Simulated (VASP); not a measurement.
Ni:

```xyz
3
Lattice="3.9541 0.0000 0.0000 -1.9770 3.4243 0.0000 0.0000 0.0000 2.4238" Properties=species:S:1:pos:R:3 pbc="T T T"
Ni    0.0000    0.0000    0.0000
Ni    0.0000    2.2829    1.2119
Ni    1.9770    1.1414    1.2119
```

This isn't the form of Ni at room conditions, which is fcc.

| Quantity | Value |
| --- | --- |
| Program | VASP 6.6.1 |
| Task | relaxation of cell and atoms |
| Functional | r2SCAN |
| Potentials or basis | VASP PAW PBE potentials, release 64 (Ni) |
| Cutoff | 600 eV |
| k mesh | 9 × 9 × 13 |
| Occupations | fermi-dirac, width 0.05 eV |
| Spin | collinear spin, ferromagnetic start |
| Starting moments | [0.8, 0.8, 0.8] μB |

At the start: pressure -4.0 GPa; volume 10.94 Å³/atom.

Task: Where does the relaxation end?

Result: Over 4 steps the energy falls by 3.3 meV/atom and the volume is 10.72 Å³/atom (-2.0 %); space group P6/mmm (No. 191, to 0.1 Å) before and after; moment 2.04 μB per cell.

Step by step:
| step | energy change (eV) | largest force (eV/Å) | pressure (GPa) | volume (Å³) |
| --- | --- | --- | --- | --- |
| 1 | 0.0000 | 0.0000 | -3.99 | 32.82 |
| 2 | -0.0018 | 0.0000 | 4.29 | 31.54 |
| 3 | -0.0094 | 0.0000 | 0.17 | 32.13 |
| 4 | -0.0098 | 0.0000 | -0.02 | 32.16 |

Final structure:
```
Ni
1.0
     3.93811    0.00000    0.00000
    -1.96906    3.41050    0.00000
     0.00000    0.00000    2.39414
Ni
3
Direct
  0.00000 0.00000 0.00000
  0.33333 0.66667 0.50000
  0.66667 0.33333 0.50000
```

Caveat: the PAW data sets were made with another functional, which shifts forces and pressure a little.

Timing: the r2SCAN cell relaxation behind this (3 atoms in its input) took 13 min on 4 MPI ranks of virtual AMD Turin. Command: `mpirun -np 4 vasp_std > vasp.out`. The host was shared, so the time is rough.
